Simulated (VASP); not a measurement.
Write the native input for VASP 6.6.1 that does the following.

| Item | Value |
| --- | --- |
| Task | relaxation of cell and atoms |
| Functional | PBE |
| Potentials or basis | VASP PAW PBE potentials, release 64 (Fe) |
| Cutoff | 600 eV |
| k mesh | 9 × 9 × 9 |
| Occupations | gaussian, width 0.1 eV |
| Spin | no spin polarisation |
| Dipole correction | no |
| Further INCAR settings | ALGO = Normal; EDIFF = 1e-07; IBRION = 2; EDIFFG = -0.04; NSW = 90; ISIF = 3 |

The structure of Fe lies in POSCAR:

```
Fe
1.0
    4.8494446827      2.7998281930      0.8115956778
   -4.8494446827      2.7998281930      0.8115956778
    0.0000000000     -5.5996563860      0.8115956778
Fe
6
Direct
    0.4685452396      0.2229549229      0.0672349605
    0.0672349605      0.4685452396      0.2229549229
    0.2229549229      0.0672349605      0.4685452396
    0.5314547604      0.7770450771      0.9327650395
    0.9327650395      0.5314547604      0.7770450771
    0.7770450771      0.9327650395      0.5314547604
```

The input as run:

INCAR

```
SYSTEM = Fe
ALGO = Normal
EDIFF = 1E-7
EDIFFG = -0.04
ENCUT = 600
GGA = PE
IBRION = 2
ISIF = 3
ISMEAR = 0
LASPH = .True.
LCHARG = .False.
LREAL = .False.
LWAVE = .False.
NELM = 100
NSW = 90
PREC = Accurate
SIGMA = 0.1
```

KPOINTS

```
k-points
0
Gamma
  9 9 9
  0 0 0
```

Potentials or basis: VASP PAW PBE potentials, release 64 (Fe).

Command:

```sh
$ cat potpaw_PBE.64/Fe/POTCAR > POTCAR
$ mpirun -np 1 vasp_std > vasp.out
```

Results of the run:

The relaxed volume is 10.98 Å³/atom. The relaxed cell is a = 5.653 Å, b = 5.653 Å, c = 5.653 Å, α = 117.98°, β = 117.98°, γ = 117.98° and the space group after relaxing (to 0.05 Å) is R-3 (No. 148). The energy gained by relaxing is 0.1 meV/atom and the ionic steps are 3. The pressure after relaxing is 0.1 GPa and the largest force after relaxing is 0.029 eV/Å. The band gap on the k mesh is zero (band 24 reaches 6.61 eV, above the bottom of band 25 at 5.63 eV).

Caveat: the run has no spin polarisation.

Wall time 28 min on 1 thread of Intel(R) Xeon(R) Platinum 8259CL CPU @ 2.50GHz (Skylake/Cascade Lake) (shared host), peak memory 0.47 GiB.
